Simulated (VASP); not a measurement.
# RuCl2 in VASP: further runs

Aim: see how the results for RuCl2 move with the level of theory and the settings. Levels: PBE, PBEsol. Tasks: single point.

All numbers are computed with VASP 6.6.1; they aren't measurements. Logs are shortened: lines on timing, memory, paths and dates and some standing lists are left out, and cuts for length are marked.

## (1) The cell of the first run

It takes space group P-3m1 (No. 164, trigonal). The conventional cell has a = 3.596 Å, b = 3.596 Å, c = 5.802 Å, α = 90.00°, β = 90.00°, γ = 120.00°. Ru (site symmetry -3m) has 6 Cl at 2.54 Å within 3.4 Å. Cl (site symmetry 3m) has 3 Ru at 2.54 Å within 3.4 Å.

## (2) Single point, PBE

File INCAR:

```
SYSTEM = RuCl2
  PREC = Accurate
  ENCUT = 520
  EDIFF = 1E-6
  ISMEAR = -1
  SIGMA = 0.05
  LREAL = .FALSE.
  LASPH = .TRUE.
  NELM = 100
  ALGO = Normal
  ISIF = 2
  LWAVE = .FALSE.
  LCHARG = .FALSE.
  GGA = PE
  NBANDS = 21
```

File KPOINTS:

```
Automatic mesh
0
G
  9 9 5
  0 0 0
```

File POSCAR:

```
RuCl2
1.0
    3.5964027970      0.0000000000      0.0000000000
   -1.7982013985      3.1145761802      0.0000000000
    0.0000000000      0.0000000000      5.8017441257
Ru Cl
1 2
Direct
    0.0000000000      0.0000000000      0.0000000000
    0.3333333333      0.6666666667      0.2520000000
    0.6666666667      0.3333333333      0.7480000000
```

Potentials or basis: VASP PAW PBE potentials, release 64 (Ru_pv, Cl).

The run is started by

```console
cat potpaw_PBE.64/Ru_pv/POTCAR potpaw_PBE.64/Cl/POTCAR > POTCAR
mpirun -np 1 vasp_std > vasp.out
```

OUTCAR:

```text
SYSTEM = RuCl2
   PREC = Accurate
   ENCUT = 520
   EDIFF = 1E-6
   ISMEAR = -1
   LREAL = .FALSE.
   LASPH = .TRUE.
   NELM = 100
   ISIF = 2
   GGA = PE

 ion  position               nearest neighbor table
   1  0.000  0.000  0.000-   2 2.54   3 2.54   3 2.54   2 2.54   3 2.54   2 2.54
   2  0.333  0.667  0.252-   1 2.54   1 2.54   1 2.54
   3  0.667  0.333  0.748-   1 2.54   1 2.54   1 2.54

  LATTYP: Found a hexagonal cell.
 ALAT       =     3.5964027970
 C/A-ratio  =     1.6132075446

  Lattice vectors:

 A1 = (   3.5964027970,   0.0000000000,   0.0000000000)
 A2 = (  -1.7982013985,   3.1145761802,   0.0000000000)
 A3 = (   0.0000000000,   0.0000000000,   5.8017441257)

Analysis of symmetry for initial positions (statically):
=====================================================================
 Subroutine PRICEL returns:
 Original cell was already a primitive cell.

 Routine SETGRP: Setting up the symmetry group for a
 hexagonal supercell.

 Subroutine GETGRP returns: Found 12 space group operations
 (whereof 12 operations were pure point group operations)
 out of a pool of 24 trial point group operations.

The static configuration has the point symmetry D_3d.

Analysis of symmetry for dynamics (positions and initial velocities):
=====================================================================
 Subroutine PRICEL returns:
 Original cell was already a primitive cell.

 Routine SETGRP: Setting up the symmetry group for a
 hexagonal supercell.

 Subroutine GETGRP returns: Found 12 space group operations
 (whereof 12 operations were pure point group operations)
 out of a pool of 24 trial point group operations.

The dynamic configuration has the point symmetry D_3d.

 Subroutine INISYM returns: Found 12 space group operations
 (whereof 12 operations are pure point group operations),
 and found     1 'primitive' translations

----------------------------------------------------------------------------------------

                                     Primitive cell

  volume of cell :      64.9869

  direct lattice vectors                    reciprocal lattice vectors
     3.596402797  0.000000000  0.000000000     0.278055617  0.160535486  0.000000000
    -1.798201399  3.114576180  0.000000000     0.000000000  0.321070972  0.000000000
     0.000000000  0.000000000  5.801744126     0.000000000  0.000000000  0.172361962

  length of vectors
     3.596402797  3.596402793  5.801744126     0.321070971  0.321070972  0.172361962

  position of ions in fractional coordinates (direct lattice)
     0.000000000  0.000000000  0.000000000
     0.333333333  0.666666667  0.252000000
     0.666666667  0.333333333  0.748000000

  ion indices of the primitive-cell ions
   primitive index   ion index
                 1           1
                 2           2
                 3           3

----------------------------------------------------------------------------------------

 KPOINTS: Automatic mesh

Automatic generation of k-mesh.
 Grid dimensions read from file:
 generate k-points for:    9    9    5

 Generating k-lattice:

  Cartesian coordinates                     Fractional coordinates (reciprocal lattice)
     0.030895069  0.017837276  0.000000000     0.111111111  0.000000000  0.000000000
     0.000000000  0.035674552  0.000000000     0.000000000  0.111111111  0.000000000
     0.000000000  0.000000000  0.034472392     0.000000000  0.000000000  0.200000000

  Length of vectors
     0.035674552  0.035674552  0.034472392

  Shift w.r.t. Gamma in fractional coordinates (k-lattice)
     0.000000000  0.000000000  0.000000000

 Subroutine IBZKPT returns following result:
 ===========================================

 Found     50 irreducible k-points:

 Following reciprocal coordinates:
            Coordinates               Weight
  0.000000  0.000000  0.000000      1.000000
  0.111111 -0.000000  0.000000      6.000000
  0.222222  0.000000  0.000000      6.000000
  0.333333  0.000000  0.000000      6.000000
  0.444444  0.000000  0.000000      6.000000
  0.111111  0.111111  0.000000      6.000000
[... 16 lines left out ...]
  0.222222  0.111111  0.200000     12.000000
 -0.111111  0.333333  0.200000     12.000000
 [... further k-points ...]
   k-points           NKPTS =     50   k-points in BZ     NKDIM =     50   number of bands    NBANDS=     21
   number of dos      NEDOS =    301   number of ions     NIONS =      3
   total plane-waves  NPLWV =  37632
   dimension x,y,z NGX =    28 NGY =   28 NGZ =   48
   dimension x,y,z NGXF=    56 NGYF=   56 NGZF=   96
   ions per type =               1   2
   NGX,Y,Z   is equivalent  to a cutoff of  12.94, 12.94, 13.75 a.u.
   NGXF,Y,Z  is equivalent  to a cutoff of  25.89, 25.89, 27.51 a.u.
 SYSTEM =  RuCl2
   PREC   = accura    normal or accurate (medium, high low for compatibility)
   ISTART =      0    job   : 0-new  1-cont  2-samecut
   ICHARG =      2    charge: 1-file 2-atom 10-const
[... 40 lines left out ...]
 maximum number of plane-waves:      1765
 NGX is ok and might be reduce to    28
   NGX = 13   NGY = 13   NGZ = 21

 number of electron      27.9999997 magnetization

 Free energy of the ion-electron system (eV)
  ---------------------------------------------------
  ext. energy  EPLUGINS =         0.00000000
  ---------------------------------------------------
  free energy    TOTEN  =       -13.25493338 eV

  energy without entropy =      -13.25450446  energy(sigma->0) =      -13.25471892

 E-fermi :   4.9478     XC(G=0):  -9.6607

 val. band max:        4.6237714179   @ k =   0.0000   0.4444   0.2000
 cond. band min:       5.1919158830   @ k =   0.0000   0.2222   0.4000
 fundamental gap:      0.5681444651
 Fermi energy:         4.9477612091

 k-point     1 :       0.0000    0.0000    0.0000
  band No.  band energies     occupation
      1     -37.5707      2.00000
      2     -37.4543      2.00000
      3     -37.4543      2.00000
      4     -12.2364      2.00000
      5     -11.4486      2.00000
      6      -1.8326      2.00000
[... 13 lines left out ...]
     20      13.6851      0.00000
     21      15.0137      0.00000

 k-point     2 :       0.1111   -0.0000    0.0000
  band No.  band energies     occupation
      1     -37.5700      2.00000
      2     -37.4587      2.00000
      3     -37.4554      2.00000
      4     -12.1654      2.00000
      5     -11.4420      2.00000
      6      -1.7000      2.00000
[... 13 lines left out ...]
     20      14.0310      0.00000
     21      14.3688      0.00000

 k-point     3 :       0.2222    0.0000    0.0000
  band No.  band energies     occupation
      1     -37.5681      2.00000
      2     -37.4701      2.00000
      3     -37.4581      2.00000
      4     -11.9764      2.00000
      5     -11.4272      2.00000
      6      -1.3432      2.00000
[... 13 lines left out ...]
     20      13.3106      0.00000
     21      14.6336      0.00000

 k-point     4 :       0.3333    0.0000    0.0000
  band No.  band energies     occupation
      1     -37.5660      2.00000
      2     -37.4830      2.00000
      3     -37.4613      2.00000
      4     -11.7387      2.00000
      5     -11.4189      2.00000
      6      -1.1823      2.00000
[... 13 lines left out ...]
     20      13.4771      0.00000
     21      14.0007      0.00000

 k-point     5 :       0.4444    0.0000    0.0000
  band No.  band energies     occupation
      1     -37.5647      2.00000
      2     -37.4914      2.00000
      3     -37.4634      2.00000
      4     -11.5438      2.00000
      5     -11.4436      2.00000
      6      -1.6587      2.00000
[... 13 lines left out ...]
     20      13.5143      0.00000
     21      13.7354      0.00000
[... 382 lines left out ...]
     20      13.2090      0.00000
     21      13.8569      0.00000

 k-point    22 :       0.1111    0.1111    0.2000
  band No.  band energies     occupation
      1     -37.5687      2.00000
      2     -37.4663      2.00000
      3     -37.4577      2.00000
      4     -11.9867      2.00000
      5     -11.4890      2.00000
      6      -1.3402      2.00000
[... 13 lines left out ...]
     20      13.3627      0.00000
     21      14.3832      0.00000

 k-point    23 :       0.2222    0.1111    0.2000
  band No.  band energies     occupation
      1     -37.5667      2.00000
      2     -37.4775      2.00000
      3     -37.4616      2.00000
      4     -11.7759      2.00000
      5     -11.4689      2.00000
      6      -1.0510      2.00000
[... 13 lines left out ...]
     20      13.0909      0.00000
     21      13.5882      0.00000

 k-point    24 :      -0.1111    0.3333    0.2000
  band No.  band energies     occupation
      1     -37.5667      2.00000
      2     -37.4775      2.00000
      3     -37.4616      2.00000
      4     -11.7957      2.00000
      5     -11.4460      2.00000
      6      -1.2138      2.00000
[... 13 lines left out ...]
     20      13.0697      0.00000
     21      14.1666      0.00000

 [... further k-points ...]

------------------------ aborting loop because EDIFF is reached ----------------------------------------

  FORCE on cell =-STRESS in cart. coord.  units (eV):
  Direction    XX          YY          ZZ          XY          YZ          ZX
  --------------------------------------------------------------------------------------
  -------------------------------------------------------------------------------------
  Total       -2.6922275     -2.6922275     -4.4026866      0.0000000      0.0000000      0.0000000
  in kB      -66.3737700    -66.3737698   -108.5431690      0.0000000      0.0000000      0.0000000
  external PRESSURE =     -80.4302363 kB  Pullay stress =       0.0000000 kB

 VOLUME and BASIS-vectors are now :
 -----------------------------------------------------------------------------
  energy-cutoff  :      520.00
  volume of cell :       64.99
      direct lattice vectors                 reciprocal lattice vectors
     3.596402797  0.000000000  0.000000000     0.278055617  0.160535486  0.000000000
    -1.798201399  3.114576180  0.000000000     0.000000000  0.321070972  0.000000000
     0.000000000  0.000000000  5.801744126     0.000000000  0.000000000  0.172361962

 POSITION                                       TOTAL-FORCE (eV/Angst)
 -----------------------------------------------------------------------------------
      0.00000      0.00000      0.00000        -0.000000      0.000000      0.000000
     -0.00000      2.07638      1.46204        -0.000000     -0.000000     -1.801578
      1.79820      1.03819      4.33970         0.000000      0.000000      1.801578
 -----------------------------------------------------------------------------------
    total drift:                                0.000000     -0.000000     -0.000000

  FREE ENERGIE OF THE ION-ELECTRON SYSTEM (eV)
  ---------------------------------------------------
  free  energy   TOTEN  =       -13.2549333788 eV

  energy  without entropy=      -13.2545044580  energy(sigma->0) =      -13.25471892
```

Run time: 63 s. Hardware: 1 thread of AMD EPYC 7R43 (Zen 3), shared host; peak memory 0.18 GiB.

Results:

* Free energy: -13.2549 eV
* Pressure: -8.0 GPa
* Largest force: 1.802 eV/Å
* Band gap on the k mesh: 0.57 eV (least direct gap 0.75 eV)

Forces on the atoms (eV/Å):
```
Ru   0.000  0.000  0.000
Cl   0.000  0.000 -1.802
Cl   0.000  0.000  1.802
```

Caveat: the cell stands under tension; an odd mesh through Γ misses points on the zone boundary, where band edges can lie; this functional lacks dispersion, which binds the layers, so the pressure and a relaxed spacing across them are unreliable; forces of over 1 eV/Å act on the atoms, so gaps and moduli don't describe the material at rest.

## (3) Single point, PBE

This run uses another cell than the first one, of 22.08 Å³/atom.

File INCAR:

```
  PREC = Accurate
  ENCUT = 520
  EDIFF = 1E-7
  ISMEAR = -1
  SIGMA = 0.05
  LREAL = F
  LASPH = T
  NELM = 60
  ALGO = Normal
  ISIF = 2
  LWAVE = F
  LCHARG = T
  GGA = PE
  LELF = T
  LVHAR = T
  NBANDS = 21
```

File KPOINTS:

```
Automatic mesh
0
Gamma
  9 9 5
```

File POSCAR:

```
RuCl2
1.0
    3.6193104388      0.0000000000      0.0000000000
   -1.8096552194      3.1344147799      0.0000000000
    0.0000000000      0.0000000000      5.8386989063
Ru Cl
1 2
Direct
    0.0000000000      0.0000000000      0.0000000000
    0.3333333333      0.6666666667      0.2520000000
    0.6666666667      0.3333333333      0.7480000000
```

Potentials or basis: VASP PAW PBE potentials, release 64 (Ru_pv, Cl).

The run is started by

```console
cat potpaw_PBE.64/Ru_pv/POTCAR potpaw_PBE.64/Cl/POTCAR > POTCAR
mpirun -np 1 vasp_std > vasp.out
```

Wall time 69 s (1 thread of AMD EPYC 7R43 (Zen 3), shared host); peak memory 0.18 GiB.

It converged, with:

- Free energy: -13.1895 eV
- Pressure: -8.9 GPa
- Largest force: 1.880 eV/Å
- Band gap on the k mesh: 0.55 eV (least direct gap 0.73 eV)

Forces in eV/Å, atoms in the order of the input:
```
Ru   0.000  0.000  0.000
Cl   0.000  0.000 -1.880
Cl   0.000  0.000  1.880
```

Stress tensor (GPa, compression positive):
```
 -7.58   0.00   0.00
  0.00  -7.58   0.00
  0.00   0.00 -11.46
```

Levels at points of the mesh, in eV from the valence-band top:
| k point | band 10 | band 11 | band 12 | band 13 | band 14 | band 15 | band 16 | band 17 | band 18 | band 19 |
| --- | --- | --- | --- | --- | --- | --- | --- | --- | --- | --- |
| (0.00, 0.00, 0.00) | -3.14 | -3.03 | -0.98 | -0.98 | -0.72 | 0.84 | 0.84 | 3.13 | 5.07 | 9.07 |

Caveat: the cell stands under tension; an odd mesh through Γ misses points on the zone boundary, where band edges can lie; this functional lacks dispersion, which binds the layers, so the pressure and a relaxed spacing across them are unreliable; forces of over 1 eV/Å act on the atoms, so gaps and moduli don't describe the material at rest.

## (4) Single point, PBE (atoms moved at random)

File INCAR:

```
PREC = Accurate ; ENCUT = 520
EDIFF = 1E-7 ; ISMEAR = -1
SIGMA = 0.05 ; LREAL = F
LASPH = T ; NELM = 80
ALGO = Normal ; ISIF = 2
LWAVE = F ; LCHARG = F
GGA = PE ; NBANDS = 21
```

File KPOINTS:

```
regular mesh
0
Gamma
  9 9 5
```

File POSCAR:

```
RuCl2
1.0
    3.5496909800      0.0000000000      0.0000000000
   -1.7748454900      3.0741225600      0.0000000000
    0.0000000000      0.0000000000      5.7263882700
Ru Cl
1 2
Direct
    0.0135390000      0.0078670000     -0.0016740000
    0.3200670000      0.6671730000      0.2504920000
    0.6710540000      0.3386330000      0.7512150000
```

The run is started by

```console
cat potpaw_PBE.64/Ru_pv/POTCAR potpaw_PBE.64/Cl/POTCAR > POTCAR
mpirun -np 1 vasp_std > vasp.out
```

Wall time 4 min (1 thread of AMD EPYC 7R43 (Zen 3), shared host); peak memory 0.33 GiB.

The run converged. Its results:

```yaml
Free_energy: -13.3939 eV
Pressure: -5.5 GPa
Largest_force: 1.539 eV/Å
Band_gap_on_the_k_mesh: 0.61 eV (least direct gap 0.82 eV)
```

Forces in eV/Å, atoms in the order of the input:
```
Ru  -0.329 -0.074 -0.073
Cl   0.271  0.055 -1.465
Cl   0.058  0.019  1.538
```

Stress tensor (GPa, compression positive):
```
-3.92 -0.33  0.69
-0.33 -3.88  0.10
 0.69  0.10 -8.57
```

Levels at points of the mesh, in eV from the valence-band top:
```csv
k point,band 11,band 12,band 13,band 14,band 15,band 16,band 17,band 18
"(0.00, 0.00, 0.00)",-3.15,-1.13,-1.10,-0.78,0.90,1.01,3.38,5.00
```

Caveat: the cell differs from its parent crystal (atoms moved at random); the cell stands under tension; an odd mesh through Γ misses points on the zone boundary, where band edges can lie; forces of over 1 eV/Å act on the atoms, so gaps and moduli don't describe the material at rest.

## (5) Single point, PBEsol, collinear spin, ferromagnetic start

This run uses another cell than the first one, of 20.83 Å³/atom.

File INCAR:

```
PREC = Accurate ; ENCUT = 520
EDIFF = 1E-6 ; ISMEAR = 0
SIGMA = 0.05 ; LREAL = F
LASPH = T ; NELM = 150
ALGO = Normal ; ISIF = 2
LWAVE = F ; LCHARG = T
ISPIN = 2 ; MAGMOM = 1 0 0
LORBIT = 11 ; NUPDOWN = 1.0
LMAXMIX = 4 ; GGA = PS
LELF = T ; LVHAR = T
NBANDS = 25
```

File KPOINTS:

```
Automatic mesh
0
Gamma
  6 6 4
```

File POSCAR:

```
RuCl2
1.0
    3.5496909800      0.0000000000      0.0000000000
   -1.7748454900      3.0741225600      0.0000000000
    0.0000000000      0.0000000000      5.7263882700
Ru Cl
1 2
Direct
    0.0000000000      0.0000000000      0.0000000000
    0.3333333333      0.6666666667      0.2520000000
    0.6666666667      0.3333333333      0.7480000000
```

The run is started by

```console
cat potpaw_PBE.64/Ru_pv/POTCAR potpaw_PBE.64/Cl/POTCAR > POTCAR
mpirun -np 1 vasp_std > vasp.out
```

Wall time 66 s (1 thread of Intel Xeon Platinum 8488C (Sapphire Rapids), shared host); peak memory 0.24 GiB.

Results (log left out):

```yaml
Free_energy: -14.2216 eV
Pressure: -8.5 GPa
Largest_force: 1.187 eV/Å
Net_moment: 1.00 μB per cell
Site_moments: Ru +0.86; Cl +0.03 μB
Valence_electrons_inside_the_program's_atomic_spheres: Ru 12.34; Cl 5.00
```

Forces in eV/Å, atoms in the order of the input:
```
Ru   0.000  0.000  0.000
Cl   0.000  0.000 -1.187
Cl   0.000  0.000  1.187
```

Stress tensor (GPa, compression positive):
```
-8.66  0.00  0.00
 0.00 -8.66  0.00
 0.00  0.00 -8.10
```

Caveat: the cell stands under tension; the PAW data sets were made with another functional, which shifts forces and pressure a little; the total moment is fixed, so each spin has its own Fermi level.

## (6) Overview

```tsv
level	spin	fixed moment (μB)	cell	k mesh	smearing	gap on the mesh (eV)	pressure (GPa)	largest force (eV/Å)
PBE	off	-	a = 3.596, b = 3.596, c = 5.802 Å, angles 90.0, 90.0, 120.0°, 3 atoms, atomic positions A	9 × 9 × 5	fermi-dirac 0.05 eV	0.57	-8.0	1.80
PBE	off	-	a = 3.619, b = 3.619, c = 5.839 Å, angles 90.0, 90.0, 120.0°, 3 atoms, atomic positions A	9 × 9 × 5	fermi-dirac 0.05 eV	0.55	-8.9	1.88
PBE	off	-	a = 3.550, b = 3.550, c = 5.726 Å, angles 90.0, 90.0, 120.0°, 3 atoms, atomic positions B	9 × 9 × 5	fermi-dirac 0.05 eV	0.61	-5.5	1.54
PBEsol	collinear, ferromagnetic start	1.0	a = 3.550, b = 3.550, c = 5.726 Å, angles 90.0, 90.0, 120.0°, 3 atoms, atomic positions A	6 × 6 × 4	gaussian 0.05 eV	-	-8.5	1.19
```

Alike in all rows: task single point; potentials or basis VASP PAW PBE potentials, release 64 (Ru_pv, Cl); cutoff (eV) 520.

Caveats: the cell stands under tension; an odd mesh through Γ misses points on the zone boundary, where band edges can lie (at least some runs); forces of over 1 eV/Å act on the atoms, so gaps and moduli don't describe the material at rest (at least some runs); this functional lacks dispersion, which binds the layers, so the pressure and a relaxed spacing across them are unreliable (at least some runs); the PAW data sets were made with another functional, which shifts forces and pressure a little (at least some runs); the total moment is fixed, so each spin has its own Fermi level (at least some runs).

Absolute energies hang on the potentials; compare differences alone.
